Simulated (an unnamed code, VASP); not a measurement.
## AlFeC4N4: VASP beside the unnamed code

```
Al Fe C N
1.0
     5.69900    0.00000    0.00000
     0.00000    5.69900    0.00000
     0.00000    0.00000    5.69900
Al Fe C N
1 1 4 4
Direct
  0.50000 0.50000 0.50000
  0.00000 0.00000 0.00000
  0.19370 0.19370 0.19370
  0.19370 0.80630 0.80630
  0.80630 0.19370 0.80630
  0.80630 0.80630 0.19370
  0.31325 0.31325 0.31325
  0.31325 0.68675 0.68675
  0.68675 0.31325 0.68675
  0.68675 0.68675 0.31325
```

Alike in both runs: functional PBE; k mesh 4 × 4 × 4; occupations gaussian, width 0.1 eV; collinear spin.

The unnamed code relaxed the structure, and its values are those at the end. VASP's run is a single point on that final structure, the one shown.

|  | VASP | unnamed code |
| --- | --- | --- |
| version | VASP 6.6.1 | unnamed code |
| potentials or method | VASP PAW PBE potentials, release 64 (Al, Fe, C, N) | scalar-relativistic, plane waves, PAW |
| plane-wave cutoff (eV) | 520 | 420 |
| valence electrons in the cell | 47 | 55 |

The unnamed code gave:

| Item | Value |
| --- | --- |
| gap on the k mesh at the Fermi level (eV) | 0.78 |
| least direct gap on the mesh (eV) | 0.98 |
| pressure (GPa) | -0.3 |
| rms of the force components (eV/Å) | 0.020 |
| net moment per atom (μB) | 0.30 |
| size of the moment on the site where the two differ most (μB) | 1.92 |

Which values does VASP return?

gap on the k mesh at the Fermi level (eV): 0.78; least direct gap on the mesh (eV): 0.98; pressure (GPa): 0.1; rms of the force components (eV/Å): 0.170; net moment per atom (μB): 0.30; size of the moment on the site where the two differ most (μB): 2.25.

Site moments also hang on the region over which each program counts them. One of these differences is far larger than is usual between the two programs; its cause wasn't traced. VASP's potentials hold 47 valence electrons a cell and the unnamed code's 55, so a difference there can come from the potentials and not from the codes.

Noted on VASP's run: the standard files for N, O and F lose accuracy on very short bonds.

Run times:

- unnamed code: 96 s of wall time on 1 thread of an Arm Neoverse V1, started by `dft run input.yaml --threads 1 --pin off --max-ram 2560MiB --backend cpu --events-out ev --progress --plain --runs-dir out`.

Each time is that of a single run on a shared host, so it is rough. The unnamed code's time covers its whole relaxation, of 5 steps. The unnamed code was a development build.
